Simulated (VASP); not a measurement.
# Al2C3 (Pm-3m) in VASP: notebook, part 2 of 2

VASP 6.6.1. The steps go on from the part before.

### Step 4. Single point, PBE

This run uses another cell than the first one, of 11.95 Å³/atom.

Contents of INCAR:

```
SYSTEM = Al2C3
ALGO = Normal
EDIFF = 1E-6
ENCUT = 600
GGA = PE
GGA_COMPAT = .False.
ISIF = 2
ISMEAR = 0
LASPH = .True.
LCHARG = .False.
LREAL = .False.
LWAVE = .False.
NBANDS = 17
NELM = 120
PREC = Accurate
SIGMA = 0.1
```

Contents of KPOINTS:

```
k-points
0
Gamma
  4 4 4
  0 0 0
```

Contents of POSCAR:

```
Al2C3
1.0
    3.9093573551      0.0000000000      0.0000000000
    0.0000000000      3.9093573551      0.0000000000
    0.0000000000      0.0000000000      3.9093573551
Al C
2 3
Direct
    0.0000000000      0.0000000000      0.0000000000
    0.5000000000      0.5000000000      0.5000000000
    0.5000000000      0.0000000000      0.0000000000
    0.0000000000      0.5000000000      0.0000000000
    0.0000000000      0.0000000000      0.5000000000
```

Potentials or basis: VASP PAW PBE potentials, release 64 (Al, C).

The run is started by

```
$ cat potpaw_PBE.64/Al/POTCAR potpaw_PBE.64/C/POTCAR > POTCAR
$ mpirun -np 1 vasp_std > vasp.out
```

OUTCAR:

```text
SYSTEM = Al2C3
   EDIFF = 1E-6
   ENCUT = 600
   GGA = PE
   ISIF = 2
   ISMEAR = 0
   LASPH = .True.
   LREAL = .False.
   NELM = 120
   PREC = Accurate

 ion  position               nearest neighbor table
   1  0.000  0.000  0.000-   3 1.95   4 1.95   5 1.95   5 1.95   4 1.95   3 1.95
   2  0.500  0.500  0.500-
   3  0.500  0.000  0.000-   1 1.95   1 1.95
   4  0.000  0.500  0.000-   1 1.95   1 1.95
   5  0.000  0.000  0.500-   1 1.95   1 1.95

  LATTYP: Found a simple cubic cell.
 ALAT       =     3.9093573551

  Lattice vectors:

 A1 = (   3.9093573551,   0.0000000000,   0.0000000000)
 A2 = (   0.0000000000,   3.9093573551,   0.0000000000)
 A3 = (   0.0000000000,   0.0000000000,   3.9093573551)

Analysis of symmetry for initial positions (statically):
=====================================================================
 Subroutine PRICEL returns:
 Original cell was already a primitive cell.

 Routine SETGRP: Setting up the symmetry group for a
 simple cubic supercell.

 Subroutine GETGRP returns: Found 48 space group operations
 (whereof 48 operations were pure point group operations)
 out of a pool of 48 trial point group operations.

The static configuration has the point symmetry O_h .

Analysis of symmetry for dynamics (positions and initial velocities):
=====================================================================
 Subroutine PRICEL returns:
 Original cell was already a primitive cell.

 Routine SETGRP: Setting up the symmetry group for a
 simple cubic supercell.

 Subroutine GETGRP returns: Found 48 space group operations
 (whereof 48 operations were pure point group operations)
[... 109 lines left out ...]
   EFERMI_NEDOS =   21; number of points for ismear=-14 and -15
   IALGO  =     38    algorithm
   IMIX   =      4    mixing-type and parameters
     AMIX     =   0.40;   BMIX     =  1.00
     AMIX_MAG =   1.60;   BMIX_MAG =  1.00
  volume/ion in A,a.u.               =      11.95        80.64
  Fermi-wavevector in a.u.,A,eV,Ry     =   1.097472  2.073922 16.387480  1.204446
  Thomas-Fermi vector in A             =   2.233833
   LORBIT       =      0    0 simple, 1 ext, 2 COOP (PROOUT), +10 PAW based schemes
   GGA     = PE    functional components
   LHFCALC =     F    Hartree Fock is set to
   AEXX    =    0.0000 exact exchange contribution
   IVDW    =     0    specifies the selected vdW correction
   LEPSILON=     F    determine dielectric tensor
   LRPA    =     F    only Hartree local field effects (RPA)
 non-spin polarized calculation
 Gauss-broadening in eV      SIGMA  =   0.10
  energy-cutoff  :      600.00
  volume of cell :       59.75
 maximum number of plane-waves:      2012
 NGX is ok and might be reduce to    32

 number of electron      18.0000000 magnetization

 Free energy of the ion-electron system (eV)
  ---------------------------------------------------
  ext. energy  EPLUGINS =         0.00000000
  ---------------------------------------------------
  free energy    TOTEN  =       -24.35939150 eV

  energy without entropy =      -24.34511617  energy(sigma->0) =      -24.35225383

 E-fermi :   5.7487     XC(G=0): -10.6160

 val. band max:        5.7146415409   @ k =   0.5000   0.2500   0.2500
 cond. band min:       5.8255081123   @ k =   0.2500   0.0000   0.0000
 fundamental gap:      0.1108665713
 Fermi energy:         5.7486502161

 k-point     1 :       0.0000    0.0000    0.0000
  band No.  band energies     occupation
      1      -7.9470      2.00000
      2      -2.2192      2.00000
      3      -2.2192      2.00000
      4       0.9507      2.00000
      5       0.9507      2.00000
      6       0.9507      2.00000
[... 177 lines left out ...]
      4      -1.7711      2.00000
      5       1.0189      2.00000
      6       1.0189      2.00000
[... 9 lines left out ...]
     16      14.2052      0.00000
     17      16.8335      0.00000

------------------------ aborting loop because EDIFF is reached ----------------------------------------

  FORCE on cell =-STRESS in cart. coord.  units (eV):
  Direction    XX          YY          ZZ          XY          YZ          ZX
  --------------------------------------------------------------------------------------
  -------------------------------------------------------------------------------------
  Total       -0.1514843     -0.1514843     -0.1514843     -0.0000000      0.0000000     -0.0000000
  in kB       -4.0622080     -4.0622080     -4.0622080     -0.0000000      0.0000000     -0.0000000
  external PRESSURE =      -4.0622080 kB  Pullay stress =       0.0000000 kB

 VOLUME and BASIS-vectors are now :
 -----------------------------------------------------------------------------
  energy-cutoff  :      600.00
  volume of cell :       59.75
      direct lattice vectors                 reciprocal lattice vectors
     3.909357355  0.000000000  0.000000000     0.255796518  0.000000000  0.000000000
     0.000000000  3.909357355  0.000000000     0.000000000  0.255796518  0.000000000
     0.000000000  0.000000000  3.909357355     0.000000000  0.000000000  0.255796518

 POSITION                                       TOTAL-FORCE (eV/Angst)
 -----------------------------------------------------------------------------------
      0.00000      0.00000      0.00000         0.000000      0.000000      0.000000
      1.95468      1.95468      1.95468         0.000000      0.000000      0.000000
      1.95468      0.00000      0.00000         0.000000      0.000000      0.000000
      0.00000      1.95468      0.00000         0.000000      0.000000      0.000000
      0.00000      0.00000      1.95468         0.000000      0.000000      0.000000
 -----------------------------------------------------------------------------------
    total drift:                                0.000000      0.000000     -0.000000

  FREE ENERGIE OF THE ION-ELECTRON SYSTEM (eV)
  ---------------------------------------------------
  free  energy   TOTEN  =       -24.3593915032 eV

  energy  without entropy=      -24.3451161652  energy(sigma->0) =      -24.35225383
```

OSZICAR:

```text
N       E                     dE             d eps       ncg     rms          rms(c)
DAV:   1     0.407276888016E+02    0.40728E+02   -0.82902E+03   340   0.101E+03
DAV:   2    -0.231192497227E+02   -0.63847E+02   -0.58534E+02   454   0.160E+02
DAV:   3    -0.267954808645E+02   -0.36762E+01   -0.35984E+01   412   0.363E+01
DAV:   4    -0.268377012762E+02   -0.42220E-01   -0.42160E-01   429   0.446E+00
DAV:   5    -0.268382747420E+02   -0.57347E-03   -0.57344E-03   429   0.540E-01    0.798E+00
DAV:   6    -0.244134203981E+02    0.24249E+01   -0.41536E+00   402   0.908E+00    0.276E+00
DAV:   7    -0.243678753352E+02    0.45545E-01   -0.31634E-01   389   0.309E+00    0.133E+00
DAV:   8    -0.243598089824E+02    0.80664E-02   -0.26232E-02   393   0.906E-01    0.149E-01
DAV:   9    -0.243594403598E+02    0.36862E-03   -0.10862E-03   420   0.190E-01    0.114E-01
DAV:  10    -0.243593919773E+02    0.48382E-04   -0.15038E-04   409   0.665E-02    0.774E-02
DAV:  11    -0.243593920916E+02   -0.11426E-06   -0.25148E-05   406   0.332E-02    0.186E-02
DAV:  12    -0.243593915032E+02    0.58836E-06   -0.29280E-06   356   0.887E-03
   1 F= -.24359392E+02 E0= -.24352254E+02  d E =-.142753E-01
```

stdout:

```text
POSCAR found type information on POSCAR AlC
 POSCAR found :  2 types and       5 ions
 scaLAPACK will be used
 LDA part: xc-table for (Slater+PW92), standard interpolation
 POSCAR, INCAR and KPOINTS ok, starting setup
 FFT: planning ... GRIDC
 FFT: planning ... GRID_SOFT
 FFT: planning ... GRID
 WAVECAR not read
 entering main loop
```

Run time: 12 s. Hardware: 1 thread of Intel Xeon (Emerald Rapids), shared host; peak memory 0.17 GiB.

What came out:

```
Free energy            : -24.3594 eV
Pressure               : -0.4 GPa
Band gap on the k mesh : zero (bands 9 and 10 overlap by 1.73 eV)
```

Caveat: the k points lie up to 0.40 Å⁻¹ apart, too coarse for converged energies and pressures of a metal.

### Step 5. The runs side by side

```tsv
task	cell	k mesh	gap on the mesh (eV)	pressure (GPa)
single point	a = 4.103 Å, 5 atoms	4 × 4 × 4	none	-13.0
relaxation of cell and atoms	relaxed from a = 3.909 Å, 5 atoms	10 × 10 × 10	none	0.0
single point	a = 3.909 Å, 5 atoms	4 × 4 × 4	none	-0.4
```

Alike in all rows: level PBE; potentials or basis VASP PAW PBE potentials, release 64 (Al, C); no spin polarisation; cutoff (eV) 600; smearing gaussian 0.1 eV.

Caveats: some runs use coarse meshes.

Absolute energies hang on the potentials; compare differences alone.

The gap in the log of VASP goes by the Fermi energy; the results here count the filled bands.